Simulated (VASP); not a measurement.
# HfB2 (P6/mmm) in VASP: a series of runs, part 2 of 3

VASP 6.6.1. The steps go on from the part before.

## (3) Single point, LDA

This run uses another cell than the first one, of 9.86 Å³/atom.

File INCAR:

```
SYSTEM = HfB2
PREC = Accurate ; ENCUT = 500
EDIFF = 1E-6 ; ISMEAR = 0
SIGMA = 0.1 ; LREAL = .False.
LASPH = .True. ; NELM = 120
ALGO = Normal ; ISIF = 2
LWAVE = .False. ; LCHARG = .True.
GGA = CA ; LELF = .True.
LVHAR = .True. ; NBANDS = 15
GGA_COMPAT = .False.
```

File KPOINTS:

```
regular mesh
0
Gamma
  6 6 6
  0 0 0
```

File POSCAR:

```
HfB2
1.0
    3.1326790800      0.0000000000      0.0000000000
   -1.5663395400      2.7129796700      0.0000000000
    0.0000000000      0.0000000000      3.4792139900
Hf B
1 2
Direct
    0.0000000000      0.0000000000      0.0000000000
    0.3333333300      0.6666666700      0.5000000000
    0.6666666700      0.3333333300      0.5000000000
```

Potentials or basis: VASP PAW LDA potentials, release 64 (Hf_pv, B).

Command:

```
$ cat potpaw_LDA.64/Hf_pv/POTCAR potpaw_LDA.64/B/POTCAR > POTCAR
$ mpirun -np 1 vasp_std > vasp.out
```

OUTCAR:

```text
SYSTEM = HfB2
   PREC = Accurate
   ENCUT = 500
   EDIFF = 1E-6
   ISMEAR = 0
   LREAL = .False.
   LASPH = .True.
   NELM = 120
   ISIF = 2
   GGA = CA

 ion  position               nearest neighbor table
   1  0.000  0.000  0.000-   2 2.51   3 2.51   2 2.51   3 2.51   3 2.51   3 2.51   2 2.51   2 2.51
                             3 2.51   3 2.51   2 2.51   2 2.51
   2  0.333  0.667  0.500-   3 1.81   3 1.81   3 1.81   1 2.51   1 2.51   1 2.51   1 2.51   1 2.51
                             1 2.51
   3  0.667  0.333  0.500-   2 1.81   2 1.81   2 1.81   1 2.51   1 2.51   1 2.51   1 2.51   1 2.51
                             1 2.51

  LATTYP: Found a hexagonal cell.
 ALAT       =     3.1326790800
 C/A-ratio  =     1.1106193457

  Lattice vectors:

 A1 = (   3.1326790800,   0.0000000000,   0.0000000000)
 A2 = (  -1.5663395400,   2.7129796700,   0.0000000000)
 A3 = (   0.0000000000,   0.0000000000,   3.4792139900)

Analysis of symmetry for initial positions (statically):
=====================================================================
 Subroutine PRICEL returns:
 Original cell was already a primitive cell.

 Routine SETGRP: Setting up the symmetry group for a
 hexagonal supercell.

 Subroutine GETGRP returns: Found 24 space group operations
 (whereof 24 operations were pure point group operations)
 out of a pool of 24 trial point group operations.

The static configuration has the point symmetry D_6h.

Analysis of symmetry for dynamics (positions and initial velocities):
=====================================================================
 Subroutine PRICEL returns:
 Original cell was already a primitive cell.

 Routine SETGRP: Setting up the symmetry group for a
 hexagonal supercell.

 Subroutine GETGRP returns: Found 24 space group operations
 (whereof 24 operations were pure point group operations)
 out of a pool of 24 trial point group operations.

The dynamic configuration has the point symmetry D_6h.

 Subroutine INISYM returns: Found 24 space group operations
 (whereof 24 operations are pure point group operations),
 and found     1 'primitive' translations

----------------------------------------------------------------------------------------

                                     Primitive cell

  volume of cell :      29.5695

  direct lattice vectors                    reciprocal lattice vectors
     3.132679080  0.000000000  0.000000000     0.319215590  0.184299206  0.000000000
    -1.566339540  2.712979670  0.000000000     0.000000000  0.368598413  0.000000000
     0.000000000  0.000000000  3.479213990     0.000000000  0.000000000  0.287421240

  length of vectors
     3.132679080  3.132679084  3.479213990     0.368598413  0.368598413  0.287421240

  position of ions in fractional coordinates (direct lattice)
     0.000000000  0.000000000  0.000000000
     0.333333330  0.666666670  0.500000000
     0.666666670  0.333333330  0.500000000

  ion indices of the primitive-cell ions
   primitive index   ion index
                 1           1
                 2           2
                 3           3

----------------------------------------------------------------------------------------

[... 52 lines left out ...]
   number of dos      NEDOS =    301   number of ions     NIONS =      3
   total plane-waves  NPLWV =  16128
   dimension x,y,z NGX =    24 NGY =   24 NGZ =   28
   dimension x,y,z NGXF=    48 NGYF=   48 NGZF=   56
   ions per type =               1   2
   NGX,Y,Z   is equivalent  to a cutoff of  12.74, 12.74, 13.38 a.u.
   NGXF,Y,Z  is equivalent  to a cutoff of  25.47, 25.47, 26.76 a.u.
 SYSTEM =  HfB2
   PREC   = accura    normal or accurate (medium, high low for compatibility)
   ISTART =      0    job   : 0-new  1-cont  2-samecut
   ICHARG =      2    charge: 1-file 2-atom 10-const
   ISPIN  =      1    spin polarized calculation?
   LNONCOLLINEAR =      F non collinear calculations
   LSORBIT =      F    spin-orbit coupling
   LASPH  =      T    aspherical Exc in radial PAW
   ENCUT  =  500.0 eV  36.75 Ry    6.06 a.u.   5.71  5.71  6.34*2*pi/ulx,y,z
   NELM   =    120;   NELMIN=  2; NELMDL= -5     # of ELM steps
   EDIFF  = 0.1E-05   stopping-criterion for ELM
   LREAL  =      F    real-space projection
   EDIFFG = 0.1E-04   stopping-criterion for IOM
   NSW    =      0    number of steps for IOM
   IBRION =     -1    ionic relax: 0-MD 1-quasi-New 2-CG
   NFREE  =      0    steps in history (QN), initial steepest desc. (CG)
   ISIF   =      2    stress and relaxation
   ISYM   =      2    0-nonsym 1-usesym 2-fastsym
   POTIM  = 0.5000    time-step for ionic-motion
   TEBEG  =    0.0;   TEEND  =   0.0 temperature during run
   PSTRESS=    0.0 pullay stress
   NELECT =      16.0000    total number of electrons
   NUPDOWN=      -1.0000    fix difference up-down
   EMIN   =  10.00;   EMAX   =-10.00  energy-range for DOS
   EFERMI =   0.00;   METHOD = LEGACY
   ISMEAR =     0;   SIGMA  =   0.10  broadening in eV -4-tet -1-fermi 0-gaus
   EFERMI_NEDOS =   21; number of points for ismear=-14 and -15
   IALGO  =     38    algorithm
   IMIX   =      4    mixing-type and parameters
     AMIX     =   0.40;   BMIX     =  1.00
     AMIX_MAG =   1.60;   BMIX_MAG =  1.00
  volume/ion in A,a.u.               =       9.86        66.51
  Fermi-wavevector in a.u.,A,eV,Ry     =   1.334034  2.520959 24.213571  1.779647
  Thomas-Fermi vector in A             =   2.462847
   LORBIT       =      0    0 simple, 1 ext, 2 COOP (PROOUT), +10 PAW based schemes
   GGA     = CA    functional components
   LHFCALC =     F    Hartree Fock is set to
   AEXX    =    0.0000 exact exchange contribution
   IVDW    =     0    specifies the selected vdW correction
   LEPSILON=     F    determine dielectric tensor
   LRPA    =     F    only Hartree local field effects (RPA)
 non-spin polarized calculation
 Gauss-broadening in eV      SIGMA  =   0.10
  energy-cutoff  :      500.00
  volume of cell :       29.57
 maximum number of plane-waves:       763
 NGX is ok and might be reduce to    24

 number of electron      15.9999998 magnetization

 Free energy of the ion-electron system (eV)
  ---------------------------------------------------
  ext. energy  EPLUGINS =         0.00000000
  ---------------------------------------------------
  free energy    TOTEN  =       -28.87195786 eV

  energy without entropy =      -28.86662752  energy(sigma->0) =      -28.86929269

 E-fermi :   7.2781     XC(G=0): -12.7449

 val. band max:        7.1948825607   @ k =   0.1667   0.1667   0.1667
 cond. band min:       7.3138035257   @ k =   0.1667   0.1667   0.1667
 fundamental gap:      0.1189209650
 Fermi energy:         7.2780570535

 k-point     1 :       0.0000    0.0000    0.0000
  band No.  band energies     occupation
      1     -22.7939      2.00000
      2     -22.2425      2.00000
      3     -22.2425      2.00000
      4      -5.9047      2.00000
      5       4.6722      2.00000
      6       4.8147      2.00000
      7       4.8147      2.00000
      8       4.9819      2.00000
      9      11.6539      0.00000
     10      11.6539      0.00000
     11      12.3063      0.00000
     12      12.3063      0.00000
     13      12.7545      0.00000
     14      12.7545      0.00000
[... 401 lines left out ...]
      2     -22.8070      2.00000
      3     -22.3537      2.00000
      4      -2.8941      2.00000
      5       1.4881      2.00000
      6       2.1367      2.00000
      7       3.2421      2.00000
      8       5.3192      2.00000
      9      11.1261      0.00000
     10      11.3497      0.00000
     11      11.8336      0.00000
     12      13.5992      0.00000
     13      15.9312      0.00000
     14      16.5798      0.00000
     15      18.7590      0.00000

 [... further k-points ...]

------------------------ aborting loop because EDIFF is reached ----------------------------------------

  FORCE on cell =-STRESS in cart. coord.  units (eV):
  Direction    XX          YY          ZZ          XY          YZ          ZX
  --------------------------------------------------------------------------------------
  -------------------------------------------------------------------------------------
  Total       -1.3137178     -1.3137178     -1.9470207      0.0000000      0.0000000      0.0000000
  in kB      -71.1818190    -71.1818192   -105.4963789      0.0000000      0.0000000      0.0000000
  external PRESSURE =     -82.6200057 kB  Pullay stress =       0.0000000 kB

 VOLUME and BASIS-vectors are now :
 -----------------------------------------------------------------------------
  energy-cutoff  :      500.00
  volume of cell :       29.57
      direct lattice vectors                 reciprocal lattice vectors
     3.132679080  0.000000000  0.000000000     0.319215590  0.184299206  0.000000000
    -1.566339540  2.712979670  0.000000000     0.000000000  0.368598413  0.000000000
     0.000000000  0.000000000  3.479213990     0.000000000  0.000000000  0.287421240

 POSITION                                       TOTAL-FORCE (eV/Angst)
 -----------------------------------------------------------------------------------
      0.00000      0.00000      0.00000        -0.000000      0.000000      0.000000
     -0.00000      1.80865      1.73961         0.000000      0.000000      0.000000
      1.56634      0.90433      1.73961        -0.000000      0.000000     -0.000000
 -----------------------------------------------------------------------------------
    total drift:                                0.000000     -0.000000     -0.000000

  FREE ENERGIE OF THE ION-ELECTRON SYSTEM (eV)
  ---------------------------------------------------
  free  energy   TOTEN  =       -28.8719578567 eV

  energy  without entropy=      -28.8666275241  energy(sigma->0) =      -28.86929269
```

OSZICAR:

```text
N       E                     dE             d eps       ncg     rms          rms(c)
DAV:   1     0.289246912766E+02    0.28925E+02   -0.76513E+03   840   0.973E+02
DAV:   2    -0.298353120747E+02   -0.58760E+02   -0.55042E+02  1135   0.224E+02
DAV:   3    -0.313840523846E+02   -0.15487E+01   -0.15438E+01  1106   0.268E+01
DAV:   4    -0.313901422385E+02   -0.60899E-02   -0.60891E-02   973   0.207E+00
DAV:   5    -0.313901797856E+02   -0.37547E-04   -0.37547E-04  1113   0.142E-01    0.533E+01
DAV:   6    -0.289869618399E+02    0.24032E+01   -0.30330E+00  1001   0.124E+01    0.394E+01
DAV:   7    -0.289233639356E+02    0.63598E-01   -0.77655E-01  1057   0.644E+00    0.126E+01
DAV:   8    -0.288747917750E+02    0.48572E-01   -0.17462E-01   973   0.313E+00    0.161E+00
DAV:   9    -0.288720787425E+02    0.27130E-02   -0.12993E-02   973   0.902E-01    0.467E-01
DAV:  10    -0.288719571336E+02    0.12161E-03   -0.50404E-04  1043   0.183E-01    0.210E-01
DAV:  11    -0.288719601189E+02   -0.29853E-05   -0.41238E-05  1043   0.462E-02    0.940E-02
DAV:  12    -0.288719578456E+02    0.22733E-05   -0.45051E-06   987   0.159E-02    0.118E-02
DAV:  13    -0.288719578567E+02   -0.11090E-07   -0.18547E-07   518   0.347E-03
   1 F= -.28871958E+02 E0= -.28869293E+02  d E =-.533033E-02
```

Wall time 8.6 s (1 thread of Intel Xeon (Emerald Rapids), shared host); peak memory 0.14 GiB.

Results:

| Item | Value |
| --- | --- |
| Free energy | -28.8720 eV |
| Pressure | -8.3 GPa |
| Band gap on the k mesh | zero (bands 8 and 9 overlap by 1.16 eV) |

Levels at points of the mesh, in eV from the Fermi level:
| k point | band 4 | band 5 | band 6 | band 7 | band 8 | band 9 | band 10 | band 11 | band 12 | band 13 |
| --- | --- | --- | --- | --- | --- | --- | --- | --- | --- | --- |
| (0.00, 0.00, 0.00) | -13.18 | -2.61 | -2.46 | -2.46 | -2.30 | 4.38 | 4.38 | 5.03 | 5.03 | 5.48 |
| (0.50, 0.00, 0.00) | -9.28 | -8.43 | -3.73 | -2.97 | -2.46 | 2.57 | 3.09 | 6.01 | 6.13 | 6.87 |
| (0.00, 0.00, 0.50) | -10.72 | -7.89 | -0.75 | -0.75 | 0.72 | 0.72 | 1.39 | 1.39 | 2.54 | 5.55 |
| (0.50, 0.00, 0.50) | -9.80 | -6.96 | -4.54 | -4.27 | -2.12 | 4.47 | 4.59 | 6.66 | 7.59 | 7.71 |

Caveat: the k points lie up to 0.39 Å⁻¹ apart, too coarse for converged energies and pressures of a metal; spin-orbit coupling is left out, which moves the levels of the heavy elements.

(Continued in part 3 of 3.)

The gap in the log of VASP goes by the Fermi energy; the results here count the filled bands.